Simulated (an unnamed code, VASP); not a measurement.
**Fe in VASP and in the unnamed code**

INCAR

```
PREC = Accurate ; ENCUT = 520
EDIFF = 1E-6 ; ISMEAR = -1
SIGMA = 0.1 ; LREAL = False
LASPH = True ; NELM = 150
ALGO = Normal ; ISIF = 2
LWAVE = False ; LCHARG = False
ISPIN = 2 ; MAGMOM = 2.5
LORBIT = 11 ; LMAXMIX = 4
LDIPOL = True ; IDIPOL = 3
DIPOL = 0.5 0.5 0.500 ; GGA = PE
NBANDS = 14
```

Contents of KPOINTS:

```
regular mesh
0
Gamma
  17 17 1
```

POSCAR

```
Fe
1.0
    2.4520239144      0.0000000000      0.0000000000
   -0.8173413048      2.3117903167      0.0000000000
    0.0000000000      0.0000000000      7.0000000000
Fe
1
Direct
    0.0000000000      0.0000000000      0.5000000000
```

Input for the unnamed code:

```yaml
crystal:
  lattice:
    - [2.4520239144, 0.0, 0.0]
    - [-0.8173413048, 2.3117903167, 0.0]
    - [0.0, 0.0, 7.0]
  atoms:
    - { symbol: Fe, position: [0.0, 0.0, 0.5], spin: 2.5 }
magnetization:
  spin_polarized: true
kpoints:
  mp_grid: { grid: [17, 17, 1] }
scf:
  occupations: { method: fermi_dirac, width: 0.1 }
hamiltonian:
  xc: pbe
  pseudopotentials: { kind: paw }
output:
  forces: true
  stress: true
  eigenvalues: true
efield:
  axis: 3
  amplitude: 0
  dipole_correction: true
```

Alike in both runs: task single point; functional PBE; k mesh 17 × 17 × 1; occupations fermi-dirac, width 0.1 eV; collinear spin.

|  | VASP | unnamed code |
| --- | --- | --- |
| version | VASP 6.6.1 | unnamed code |
| potentials or method | VASP PAW PBE potentials, release 64 (Fe) | PAW with the unnamed code's default frozen-core files, scalar-relativistic |
| plane-wave cutoff (eV) | 520 | 420 |
| valence electrons in the cell | 8 | 16 |

|  | VASP | unnamed code | unnamed code less VASP |
| --- | --- | --- | --- |
| net moment per atom (μB) | 2.91 | 2.91 | -0.001 |
| size of the moment on the site where the two differ most (μB) | 2.84 | 2.81 | -0.028 |

Site moments also hang on the region over which each program counts them. VASP's potentials hold 8 valence electrons a cell and the unnamed code's 16, so a difference there can come from the potentials and not from the codes. The unnamed code's warnings: vacuum density over bound.

How long it took:

|  | VASP | unnamed code |
| --- | --- | --- |
| wall time | not given | 2.1 s |
| run on | 1 core | 2 threads |
| processor | Intel Xeon 6975P-C (Granite Rapids) | AMD EPYC 9R45 (Zen 5) |
| launch command | `mpirun -np 1 vasp_std > vasp.out` | `dft run input.yaml --threads 2 --pin off --max-ram 6144MiB --backend cpu --events-out ev --progress --plain --runs-dir out` |

Each time is that of a single run on a host shared with other jobs, which can slow it. A run may also have computed things that aren't shown. The unnamed code was a development build.
